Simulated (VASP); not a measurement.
# GaAs (F-43m) in VASP: further runs

GaAs is run at these levels: PBE, r2SCAN; tasks: single point.

Program: VASP 6.6.1. These are calculated values, not measurements. Logs are shortened: lines on timing, memory, paths and dates and some standing lists are left out, and cuts for length are marked.

**1. The cell of the first run**

It takes space group F-43m (No. 216, cubic). Conventional cell: a = 5.665 Å, b = 5.665 Å, c = 5.665 Å, α = 90.00°, β = 90.00°, γ = 90.00°. Within 3.2 Å of Ga (site symmetry -43m) lie 4 As at 2.45 Å. Within 3.2 Å of As (site symmetry -43m) lie 4 Ga at 2.45 Å.

**2. Single point, PBE**

The input, INCAR:

```
  ALGO = Normal
  EDIFF = 1E-6
  ENCUT = 500
  GGA = PE
  GGA_COMPAT = False
  ISIF = 2
  ISMEAR = 0
  LASPH = True
  LCHARG = False
  LREAL = False
  LWAVE = False
  NBANDS = 16
  NELM = 120
  PREC = Accurate
  SIGMA = 0.01
```

The input, KPOINTS:

```
k-points
0
Gamma
  8 8 8
```

The input, POSCAR:

```
GaAs
1.0
    0.0000000000      2.8324871021      2.8324871021
    2.8324871021      0.0000000000      2.8324871021
    2.8324871021      2.8324871021      0.0000000000
Ga As
1 1
Direct
    0.0000000000      0.0000000000      0.0000000000
    0.7499999995      0.7499999995      0.7499999995
```

Potentials or basis: VASP PAW PBE potentials, release 64 (Ga_d, As).

Launch:

```
cat potpaw_PBE.64/Ga_d/POTCAR potpaw_PBE.64/As/POTCAR > POTCAR
mpirun -np 1 vasp_std > vasp.out
```

OUTCAR:

```text
EDIFF = 1E-6
   ENCUT = 500
   GGA = PE
   ISIF = 2
   ISMEAR = 0
   LASPH = True
   LREAL = False
   NELM = 120
   PREC = Accurate

 ion  position               nearest neighbor table
   1  0.000  0.000  0.000-   2 2.45   2 2.45   2 2.45   2 2.45
   2  0.750  0.750  0.750-   1 2.45   1 2.45   1 2.45   1 2.45

  LATTYP: Found a face centered cubic cell.
 ALAT       =     5.6649742042

  Lattice vectors:

 A1 = (   0.0000000000,   2.8324871021,   2.8324871021)
 A2 = (   2.8324871021,   0.0000000000,   2.8324871021)
 A3 = (   2.8324871021,   2.8324871021,   0.0000000000)

Analysis of symmetry for initial positions (statically):
=====================================================================
 Subroutine PRICEL returns:
 Original cell was already a primitive cell.

 Routine SETGRP: Setting up the symmetry group for a
 face centered cubic supercell.

 Subroutine GETGRP returns: Found 24 space group operations
 (whereof 24 operations were pure point group operations)
 out of a pool of 48 trial point group operations.

The static configuration has the point symmetry T_d .

Analysis of symmetry for dynamics (positions and initial velocities):
=====================================================================
 Subroutine PRICEL returns:
 Original cell was already a primitive cell.

 Routine SETGRP: Setting up the symmetry group for a
 face centered cubic supercell.

 Subroutine GETGRP returns: Found 24 space group operations
 (whereof 24 operations were pure point group operations)
 out of a pool of 48 trial point group operations.

The dynamic configuration has the point symmetry T_d .

 Subroutine INISYM returns: Found 24 space group operations
 (whereof 24 operations are pure point group operations),
 and found     1 'primitive' translations

----------------------------------------------------------------------------------------

                                     Primitive cell

  volume of cell :      45.4500

  direct lattice vectors                    reciprocal lattice vectors
     0.000000000  2.832487102  2.832487102    -0.176523310  0.176523310  0.176523310
     2.832487102  0.000000000  2.832487102     0.176523310 -0.176523310  0.176523310
     2.832487102  2.832487102  0.000000000     0.176523310  0.176523310 -0.176523310

  length of vectors
     4.005741675  4.005741675  4.005741675     0.305747342  0.305747342  0.305747342

  position of ions in fractional coordinates (direct lattice)
     0.000000000  0.000000000  0.000000000
     0.749999999  0.749999999  0.749999999

  ion indices of the primitive-cell ions
   primitive index   ion index
                 1           1
                 2           2

----------------------------------------------------------------------------------------

 KPOINTS: k-points

Automatic generation of k-mesh.
 Grid dimensions read from file:
 generate k-points for:    8    8    8

 Generating k-lattice:

  Cartesian coordinates                     Fractional coordinates (reciprocal lattice)
    -0.022065414  0.022065414  0.022065414     0.125000000  0.000000000  0.000000000
     0.022065414 -0.022065414  0.022065414     0.000000000  0.125000000  0.000000000
     0.022065414  0.022065414 -0.022065414     0.000000000  0.000000000  0.125000000

  Length of vectors
     0.038218418  0.038218418  0.038218418

  Shift w.r.t. Gamma in fractional coordinates (k-lattice)
     0.000000000  0.000000000  0.000000000

 Subroutine IBZKPT returns following result:
 ===========================================

 Found     29 irreducible k-points:

 Following reciprocal coordinates:
            Coordinates               Weight
  0.000000  0.000000  0.000000      1.000000
  0.125000  0.000000  0.000000      8.000000
  0.250000  0.000000  0.000000      8.000000
  0.375000  0.000000  0.000000      8.000000
  0.500000  0.000000  0.000000      4.000000
  0.125000  0.125000  0.000000      6.000000
[... 16 lines left out ...]
  0.500000  0.250000  0.125000     48.000000
 -0.375000  0.250000  0.125000     24.000000
 [... further k-points ...]
   k-points           NKPTS =     29   k-points in BZ     NKDIM =     29   number of bands    NBANDS=     16
   number of dos      NEDOS =    301   number of ions     NIONS =      2
   total plane-waves  NPLWV =  27000
   dimension x,y,z NGX =    30 NGY =   30 NGZ =   30
   dimension x,y,z NGXF=    60 NGYF=   60 NGZF=   60
   ions per type =               1   1
   NGX,Y,Z   is equivalent  to a cutoff of  12.45, 12.45, 12.45 a.u.
   NGXF,Y,Z  is equivalent  to a cutoff of  24.90, 24.90, 24.90 a.u.
 SYSTEM =  unknown system
   PREC   = accura    normal or accurate (medium, high low for compatibility)
   ISTART =      0    job   : 0-new  1-cont  2-samecut
   ICHARG =      2    charge: 1-file 2-atom 10-const
   ISPIN  =      1    spin polarized calculation?
   LNONCOLLINEAR =      F non collinear calculations
   LSORBIT =      F    spin-orbit coupling
   LASPH  =      T    aspherical Exc in radial PAW
   ENCUT  =  500.0 eV  36.75 Ry    6.06 a.u.   7.30  7.30  7.30*2*pi/ulx,y,z
   NELM   =    120;   NELMIN=  2; NELMDL= -5     # of ELM steps
   EDIFF  = 0.1E-05   stopping-criterion for ELM
   LREAL  =      F    real-space projection
   EDIFFG = 0.1E-04   stopping-criterion for IOM
   NSW    =      0    number of steps for IOM
   IBRION =     -1    ionic relax: 0-MD 1-quasi-New 2-CG
   NFREE  =      0    steps in history (QN), initial steepest desc. (CG)
   ISIF   =      2    stress and relaxation
   ISYM   =      2    0-nonsym 1-usesym 2-fastsym
   POTIM  = 0.5000    time-step for ionic-motion
   TEBEG  =    0.0;   TEEND  =   0.0 temperature during run
   PSTRESS=    0.0 pullay stress
   NELECT =      18.0000    total number of electrons
   NUPDOWN=      -1.0000    fix difference up-down
   EMIN   =  10.00;   EMAX   =-10.00  energy-range for DOS
   EFERMI =   0.00;   METHOD = LEGACY
   ISMEAR =     0;   SIGMA  =   0.01  broadening in eV -4-tet -1-fermi 0-gaus
   EFERMI_NEDOS =   21; number of points for ismear=-14 and -15
   IALGO  =     38    algorithm
   IMIX   =      4    mixing-type and parameters
     AMIX     =   0.40;   BMIX     =  1.00
     AMIX_MAG =   1.60;   BMIX_MAG =  1.00
  volume/ion in A,a.u.               =      22.72       153.36
  Fermi-wavevector in a.u.,A,eV,Ry     =   1.202230  2.271886 19.665290  1.445358
  Thomas-Fermi vector in A             =   2.338018
   LORBIT       =      0    0 simple, 1 ext, 2 COOP (PROOUT), +10 PAW based schemes
   GGA     = PE    functional components
   LHFCALC =     F    Hartree Fock is set to
   AEXX    =    0.0000 exact exchange contribution
   IVDW    =     0    specifies the selected vdW correction
   LEPSILON=     F    determine dielectric tensor
   LRPA    =     F    only Hartree local field effects (RPA)
 non-spin polarized calculation
 Gauss-broadening in eV      SIGMA  =   0.01
  energy-cutoff  :      500.00
  volume of cell :       45.45
 maximum number of plane-waves:      1174
 NGX is ok and might be reduce to    30

 number of electron      17.9999991 magnetization

 Free energy of the ion-electron system (eV)
  ---------------------------------------------------
  ext. energy  EPLUGINS =         0.00000000
  ---------------------------------------------------
  free energy    TOTEN  =        -8.25248331 eV

  energy without entropy =       -8.25248331  energy(sigma->0) =       -8.25248331

 E-fermi :   3.9748     XC(G=0):  -9.5606

 val. band max:        3.8769064206   @ k =   0.0000   0.0000   0.0000
 cond. band min:       4.3518597077   @ k =   0.0000   0.0000   0.0000
 fundamental gap:      0.4749532871
 Fermi energy:         3.9748196829

 k-point     1 :       0.0000    0.0000    0.0000
  band No.  band energies     occupation
      1     -10.9216      2.00000
      2     -10.9216      2.00000
      3     -10.9216      2.00000
      4     -10.8439      2.00000
      5     -10.8439      2.00000
      6      -8.8059      2.00000
[... 8 lines left out ...]
     15      13.9841      0.00000
     16      13.9841      0.00000

 k-point     2 :       0.1250    0.0000    0.0000
  band No.  band energies     occupation
      1     -10.9346      2.00000
      2     -10.9181      2.00000
      3     -10.9181      2.00000
      4     -10.8441      2.00000
      5     -10.8441      2.00000
      6      -8.6250      2.00000
[... 8 lines left out ...]
     15      13.1356      0.00000
     16      13.1356      0.00000

 k-point     3 :       0.2500    0.0000    0.0000
  band No.  band energies     occupation
      1     -10.9633      2.00000
      2     -10.9106      2.00000
      3     -10.9106      2.00000
      4     -10.8436      2.00000
      5     -10.8436      2.00000
      6      -8.1197      2.00000
[... 8 lines left out ...]
     15      12.8945      0.00000
     16      12.8945      0.00000

 k-point     4 :       0.3750    0.0000    0.0000
  band No.  band energies     occupation
      1     -10.9890      2.00000
      2     -10.9046      2.00000
      3     -10.9046      2.00000
      4     -10.8415      2.00000
      5     -10.8415      2.00000
      6      -7.4437      2.00000
[... 8 lines left out ...]
     15      14.0501      0.00000
     16      14.0501      0.00000
[... 324 lines left out ...]
 k-point    22 :       0.3750    0.2500    0.1250
  band No.  band energies     occupation
      1     -10.9852      2.00000
      2     -10.9015      2.00000
      3     -10.8989      2.00000
      4     -10.8517      2.00000
      5     -10.8389      2.00000
      6      -7.6939      2.00000
[... 8 lines left out ...]
     15      14.7748      0.00000
     16      15.2581      0.00000

 k-point    23 :       0.5000    0.2500    0.1250
  band No.  band energies     occupation
      1     -11.0013      2.00000
      2     -10.8980      2.00000
      3     -10.8923      2.00000
      4     -10.8505      2.00000
      5     -10.8392      2.00000
      6      -7.0688      2.00000
[... 8 lines left out ...]
     15      14.6778      0.00000
     16      16.1164      0.00000

 k-point    24 :      -0.3750    0.2500    0.1250
  band No.  band energies     occupation
      1     -11.0073      2.00000
      2     -10.8973      2.00000
      3     -10.8899      2.00000
      4     -10.8481      2.00000
      5     -10.8404      2.00000
      6      -6.7206      2.00000
[... 8 lines left out ...]
     15      15.4713      0.00000
     16      15.9779      0.00000

 [... further k-points ...]
[... 5 lines left out ...]
  --------------------------------------------------------------------------------------
  -------------------------------------------------------------------------------------
  Total        0.8475493      0.8475493      0.8475493     -0.0000000     -0.0000000      0.0000000
  in kB       29.8773280     29.8773280     29.8773280     -0.0000000     -0.0000000      0.0000000
  external PRESSURE =      29.8773280 kB  Pullay stress =       0.0000000 kB

 VOLUME and BASIS-vectors are now :
 -----------------------------------------------------------------------------
  energy-cutoff  :      500.00
  volume of cell :       45.45
      direct lattice vectors                 reciprocal lattice vectors
     0.000000000  2.832487102  2.832487102    -0.176523310  0.176523310  0.176523310
     2.832487102  0.000000000  2.832487102     0.176523310 -0.176523310  0.176523310
     2.832487102  2.832487102  0.000000000     0.176523310  0.176523310 -0.176523310

 POSITION                                       TOTAL-FORCE (eV/Angst)
 -----------------------------------------------------------------------------------
      0.00000      0.00000      0.00000        -0.000000     -0.000000     -0.000000
      4.24873      4.24873      4.24873         0.000000      0.000000      0.000000
 -----------------------------------------------------------------------------------
    total drift:                                0.000000      0.000000      0.000000

  FREE ENERGIE OF THE ION-ELECTRON SYSTEM (eV)
  ---------------------------------------------------
  free  energy   TOTEN  =        -8.2524833137 eV

  energy  without entropy=       -8.2524833137  energy(sigma->0) =       -8.25248331
```

It took 39 s on 1 thread of Intel Xeon (Emerald Rapids), shared host; peak memory 0.17 GiB.

What came out:

```yaml
Free_energy: -8.2525 eV
Pressure: 3.0 GPa
Band_gap_on_the_k_mesh: 0.47 eV
```

Caveat: semilocal functionals underestimate gaps, and a narrow one can read as zero.

**3. Single point, PBE**

The input, INCAR:

```
SYSTEM = GaAs
PREC = Accurate
ENCUT = 500
EDIFF = 1E-6
ISMEAR = -1
SIGMA = 0.01
LREAL = .FALSE.
LASPH = .TRUE.
NELM = 120
ALGO = Normal
ISIF = 2
LWAVE = .FALSE.
LCHARG = .FALSE.
GGA = PE
NBANDS = 16
GGA_COMPAT = .FALSE.
```

The input, KPOINTS:

```
regular mesh
0
G
  8 8 8
  0 0 0
```

POSCAR is that of step 2.

Potentials or basis: VASP PAW PBE potentials, release 64 (Ga_d, As).

Launch:

```
cat potpaw_PBE.64/Ga_d/POTCAR potpaw_PBE.64/As/POTCAR > POTCAR
mpirun -np 1 vasp_std > vasp.out
```

OUTCAR:

```text
SYSTEM = GaAs
   PREC = Accurate
   ENCUT = 500
   EDIFF = 1E-6
   ISMEAR = -1
   LREAL = .FALSE.
   LASPH = .TRUE.
   NELM = 120
   ISIF = 2
   GGA = PE

 ion  position               nearest neighbor table
   1  0.000  0.000  0.000-   2 2.45   2 2.45   2 2.45   2 2.45
   2  0.750  0.750  0.750-   1 2.45   1 2.45   1 2.45   1 2.45

  LATTYP: Found a face centered cubic cell.
 ALAT       =     5.6649742042

  Lattice vectors:

 A1 = (   0.0000000000,   2.8324871021,   2.8324871021)
 A2 = (   2.8324871021,   0.0000000000,   2.8324871021)
 A3 = (   2.8324871021,   2.8324871021,   0.0000000000)

Analysis of symmetry for initial positions (statically):
=====================================================================
 Subroutine PRICEL returns:
 Original cell was already a primitive cell.

 Routine SETGRP: Setting up the symmetry group for a
 face centered cubic supercell.

 Subroutine GETGRP returns: Found 24 space group operations
 (whereof 24 operations were pure point group operations)
 out of a pool of 48 trial point group operations.
[... 156 lines left out ...]
  ---------------------------------------------------
  ext. energy  EPLUGINS =         0.00000000
  ---------------------------------------------------
  free energy    TOTEN  =        -8.25248331 eV

  energy without entropy =       -8.25248331  energy(sigma->0) =       -8.25248331

 E-fermi :   4.0682     XC(G=0):  -9.5606

 val. band max:        3.8769064206   @ k =   0.0000   0.0000   0.0000
 cond. band min:       4.3518597077   @ k =   0.0000   0.0000   0.0000
 fundamental gap:      0.4749532871
 Fermi energy:         4.0681926080

 k-point     1 :       0.0000    0.0000    0.0000
  band No.  band energies     occupation
      1     -10.9216      2.00000
      2     -10.9216      2.00000
      3     -10.9216      2.00000
      4     -10.8439      2.00000
      5     -10.8439      2.00000
      6      -8.8059      2.00000
[... 433 lines left out ...]
      3     -10.8899      2.00000
      4     -10.8481      2.00000
      5     -10.8404      2.00000
      6      -6.7206      2.00000
[... 8 lines left out ...]
     15      15.4713      0.00000
     16      15.9779      0.00000

 [... further k-points ...]
[... 5 lines left out ...]
  --------------------------------------------------------------------------------------
  -------------------------------------------------------------------------------------
  Total        0.8475493      0.8475493      0.8475493      0.0000000      0.0000000     -0.0000000
  in kB       29.8773280     29.8773280     29.8773280      0.0000000      0.0000000     -0.0000000
  external PRESSURE =      29.8773280 kB  Pullay stress =       0.0000000 kB

 VOLUME and BASIS-vectors are now :
 -----------------------------------------------------------------------------
  energy-cutoff  :      500.00
  volume of cell :       45.45
      direct lattice vectors                 reciprocal lattice vectors
     0.000000000  2.832487102  2.832487102    -0.176523310  0.176523310  0.176523310
     2.832487102  0.000000000  2.832487102     0.176523310 -0.176523310  0.176523310
     2.832487102  2.832487102  0.000000000     0.176523310  0.176523310 -0.176523310

 POSITION                                       TOTAL-FORCE (eV/Angst)
 -----------------------------------------------------------------------------------
      0.00000      0.00000      0.00000        -0.000000      0.000000     -0.000000
      4.24873      4.24873      4.24873         0.000000     -0.000000      0.000000
 -----------------------------------------------------------------------------------
    total drift:                                0.000000      0.000000      0.000000

  FREE ENERGIE OF THE ION-ELECTRON SYSTEM (eV)
  ---------------------------------------------------
  free  energy   TOTEN  =        -8.2524833139 eV

  energy  without entropy=       -8.2524833139  energy(sigma->0) =       -8.25248331
```

stdout:

```text
POSCAR found type information on POSCAR GaAs
 POSCAR found :  2 types and       2 ions
 scaLAPACK will be used
 LDA part: xc-table for (Slater+PW92), standard interpolation
 POSCAR, INCAR and KPOINTS ok, starting setup
 FFT: planning ... GRIDC
 FFT: planning ... GRID_SOFT
 FFT: planning ... GRID
 WAVECAR not read
 entering main loop
```

Run time: 24 s. Hardware: 1 thread of Intel Xeon 8481C, shared host; peak memory 0.17 GiB.

What came out:

- Free energy: -8.2525 eV
- Pressure: 3.0 GPa
- Band gap on the k mesh: 0.47 eV

Levels at points of the mesh, in eV from the valence-band top:
```csv
k point,band 6,band 7,band 8,band 9,band 10,band 11,band 12,band 13
"(0.00, 0.00, 0.00)",-12.68,0.00,0.00,0.00,0.47,3.73,3.73,3.73
"(0.50, 0.00, 0.00)",-10.94,-6.61,-1.13,-1.13,0.98,4.63,4.63,7.75
"(0.50, 0.50, 0.00)",-10.20,-6.79,-2.66,-2.66,1.47,1.66,10.12,10.12
```

Caveat: semilocal functionals underestimate gaps, and a narrow one can read as zero.

**4. Single point, r2SCAN**

POSCAR, as its differences from that of step 3:

```diff
@@ -9,2 +9,2 @@
     0.0000000000      0.0000000000      0.0000000000
-    0.7499999995      0.7499999995      0.7499999995
+    0.7500000000      0.7500000000      0.7500000000
```

The input, INCAR.step1:

```
ALGO = Normal ; EDIFF = 1E-5
ENCUT = 550 ; GGA = PE
GGA_COMPAT = False ; ISMEAR = 0
LASPH = True ; LCHARG = False
LREAL = False ; LWAVE = True
NBANDS = 16 ; NELM = 120
PREC = Accurate ; SIGMA = 0.01
```

The input, INCAR.step2:

```
ALGO = Normal ; EDIFF = 1E-6
ENCUT = 550 ; GGA_COMPAT = False
ISIF = 2 ; ISMEAR = 0
ISTART = 1 ; LASPH = True
LCHARG = False ; LMIXTAU = True
LREAL = False ; LWAVE = False
METAGGA = R2SCAN ; NBANDS = 16
NELM = 120 ; PREC = Accurate
SIGMA = 0.01
```

The input, KPOINTS:

```
k-points
0
Gamma
  8 8 8
```

Launch:

```
cat potpaw_PBE.64/Ga_d/POTCAR potpaw_PBE.64/As/POTCAR > POTCAR
cp INCAR.step1 INCAR
mpirun -np 1 vasp_std > vasp.out
cp INCAR.step2 INCAR
mpirun -np 1 vasp_std > vasp.out
```

Run time: 55 s. Hardware: 1 thread of Intel Xeon 8481C, shared host; peak memory 0.19 GiB.

Results (log left out):

```
Free energy            : -27.0532 eV
Pressure               : 0.2 GPa
Band gap on the k mesh : 0.95 eV
```

Levels at points of the mesh, in eV from the valence-band top:
```tsv
k point	band 6	band 7	band 8	band 9	band 10	band 11	band 12	band 13
(0.00, 0.00, 0.00)	-13.17	0.00	0.00	0.00	0.95	4.04	4.04	4.04
(0.50, 0.00, 0.00)	-11.33	-6.78	-1.18	-1.18	1.34	4.99	4.99	8.28
(0.50, 0.50, 0.00)	-10.57	-6.97	-2.75	-2.75	1.77	1.95	10.81	10.81
```

Caveat: the PAW data sets were made with another functional, which shifts forces and pressure a little.

**5. Summary**

| level | cutoff (eV) | smearing | gap on the mesh (eV) | pressure (GPa) |
| --- | --- | --- | --- | --- |
| PBE | 500 | gaussian 0.01 eV | 0.47 | 3.0 |
| PBE | 500 | fermi-dirac 0.01 eV | 0.47 | 3.0 |
| r2SCAN | 550 | gaussian 0.01 eV | 0.95 | 0.2 |

Alike in all rows: task single point; potentials or basis VASP PAW PBE potentials, release 64 (Ga_d, As); no spin polarisation; cell a = 4.006 Å, angles 60.0°, 2 atoms; k mesh 8 × 8 × 8.

On the cell as given the gap runs from 0.47 eV (PBE) to 0.95 eV (r2SCAN). The pressure there spans 0.2 GPa (r2SCAN) to 3.0 GPa (PBE); a positive pressure means that this level wants a larger cell, a negative one a smaller.

Caveats: semilocal functionals underestimate gaps, and a narrow one can read as zero (at least some runs); the PAW data sets were made with another functional, which shifts forces and pressure a little (at least some runs).

Absolute energies hang on the potentials; compare differences alone.
